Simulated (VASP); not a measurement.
Write the native input for VASP 6.6.1 that does the following.

| Quantity | Value |
| --- | --- |
| Task | single point |
| Functional | HSE06 |
| Potentials or basis | VASP PAW PBE potentials, release 64 (Co) |
| Cutoff | 520 eV |
| k mesh | 6 × 6 × 6 |
| Occupations | fermi-dirac, width 0.1 eV |
| Spin | no spin polarisation |
| Dipole correction | no |
| Grid for exact exchange (PRECFOCK) | Normal |
| Further INCAR settings | ALGO = Normal; EDIFF = 1e-06; NBANDS = 10 |
| Share of exact exchange | 0.25 |
| Screening parameter | 0.2079 1/Å |

Crystal: Co.

```
Co
1.0
     0.00000    1.67772    1.67772
     1.67772    0.00000    1.67772
     1.67772    1.67772    0.00000
Co
1
Direct
  0.00000 0.00000 0.00000
```

This isn't the form of Co at room conditions, which is hcp.

The input as run:

POSCAR

```
Co
1.0
    0.0000000000      1.6777157252      1.6777157252
    1.6777157252      0.0000000000      1.6777157252
    1.6777157252      1.6777157252      0.0000000000
Co
1
Direct
    0.0000000000      0.0000000000      0.0000000000
```

INCAR.step1

```
  ALGO = Normal
  EDIFF = 1E-5
  ENCUT = 520
  GGA = PE
  ISIF = 2
  ISMEAR = -1
  LASPH = True
  LCHARG = False
  LREAL = False
  LWAVE = True
  NBANDS = 10
  NELM = 100
  PREC = Accurate
  SIGMA = 0.1
```

INCAR.step2

```
  ALGO = Normal
  EDIFF = 1E-6
  ENCUT = 520
  GGA = PE
  HFSCREEN = 0.2079
  ISIF = 2
  ISMEAR = -1
  ISTART = 1
  LASPH = True
  LCHARG = False
  LHFCALC = True
  LREAL = False
  LWAVE = False
  NBANDS = 10
  NELM = 100
  PREC = Accurate
  PRECFOCK = Normal
  SIGMA = 0.1
```

KPOINTS

```
k-points
0
Gamma
  6 6 6
```

Potentials or basis: VASP PAW PBE potentials, release 64 (Co).

The run is started by

```sh
$ cat potpaw_PBE.64/Co/POTCAR > POTCAR
$ cp INCAR.step1 INCAR
$ mpirun -np 1 vasp_std > vasp.out
$ cp INCAR.step2 INCAR
$ mpirun -np 1 vasp_std > vasp.out
```

It gave:

The pressure is 17.8 GPa and the band gap on the k mesh is zero (an odd number of electrons rules out a gap without spin polarisation).

Caveat: the k points lie up to 0.54 Å⁻¹ apart, too coarse for converged energies and pressures of a metal; the PAW data sets were made with another functional, which shifts forces and pressure a little; the run has no spin polarisation.

It took 8.7 min on 1 thread of Intel Xeon 8259CL, on a shared host, peak memory 0.22 GiB.
